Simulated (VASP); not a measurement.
Wanted: the native input for a VASP 6.6.1 run.

- Task: single point
- Functional: r2SCAN
- Potentials or basis: VASP PAW PBE potentials, release 64 (Zr_sv, Rh_pv)
- Cutoff: 520 eV
- k mesh: 4 × 4 × 4
- Occupations: fermi-dirac, width 0.15 eV
- Spin: no spin polarisation
- Dipole correction: no
- Further INCAR settings: ALGO = Normal; EDIFF = 1e-06; NBANDS = 36

Crystal: ZrRh3.

```
CELL_PARAMETERS angstrom
3.82134 -0.03279 0.03779
-0.03279 4.00049 -0.02230
0.03779 -0.02230 3.92744
ATOMIC_POSITIONS crystal
Zr 0.97786 0.03378 0.98121
Rh 0.97866 0.49379 0.49999
Rh 0.50372 0.99960 0.51994
Rh 0.51505 0.53268 0.94478
```

One way to write it, as run:

POSCAR

```
ZrRh3
1.0
    3.8213400000     -0.0327900000      0.0377900000
   -0.0327900000      4.0004900000     -0.0223000000
    0.0377900000     -0.0223000000      3.9274400000
Zr Rh
1 3
Direct
    0.9778600000      0.0337800000      0.9812100000
    0.9786600000      0.4937900000      0.4999900000
    0.5037200000      0.9996000000      0.5199400000
    0.5150500000      0.5326800000      0.9447800000
```

INCAR.step1

```
SYSTEM = ZrRh3
  PREC = Accurate
  ENCUT = 520
  ISMEAR = -1
  SIGMA = 0.15
  LREAL = .FALSE.
  LASPH = .TRUE.
  NELM = 80
  NBANDS = 36
  GGA = PE
  ALGO = Normal
  EDIFF = 1E-4
  LWAVE = .TRUE.
  LCHARG = .FALSE.
```

INCAR.step2

```
SYSTEM = ZrRh3
  PREC = Accurate
  ENCUT = 520
  EDIFF = 1E-6
  ISMEAR = -1
  SIGMA = 0.15
  LREAL = .FALSE.
  LASPH = .TRUE.
  NELM = 80
  ALGO = Normal
  ISIF = 2
  LWAVE = .FALSE.
  LCHARG = .FALSE.
  METAGGA = R2SCAN
  LMIXTAU = .TRUE.
  NBANDS = 36
  ISTART = 1
```

KPOINTS

```
regular mesh
0
G
  4 4 4
  0 0 0
```

Potentials or basis: VASP PAW PBE potentials, release 64 (Zr_sv, Rh_pv).

Command:

```bash
$ cat potpaw_PBE.64/Zr_sv/POTCAR potpaw_PBE.64/Rh_pv/POTCAR > POTCAR
$ cp INCAR.step1 INCAR
$ mpirun -np 1 vasp_std > vasp.out
$ cp INCAR.step2 INCAR
$ mpirun -np 1 vasp_std > vasp.out
```

Results of the run:

```
Pressure      : 11.4 GPa
Largest force : 3.562 eV/Å
```

Caveat: the k points lie up to 0.41 Å⁻¹ apart; the PAW data sets were made with another functional, which shifts forces and pressure a little.

Run time: 110 s on 1 thread of Intel(R) Xeon(R) 6975P-C (Granite Rapids), with other jobs on the host, peak memory 0.2 GiB.
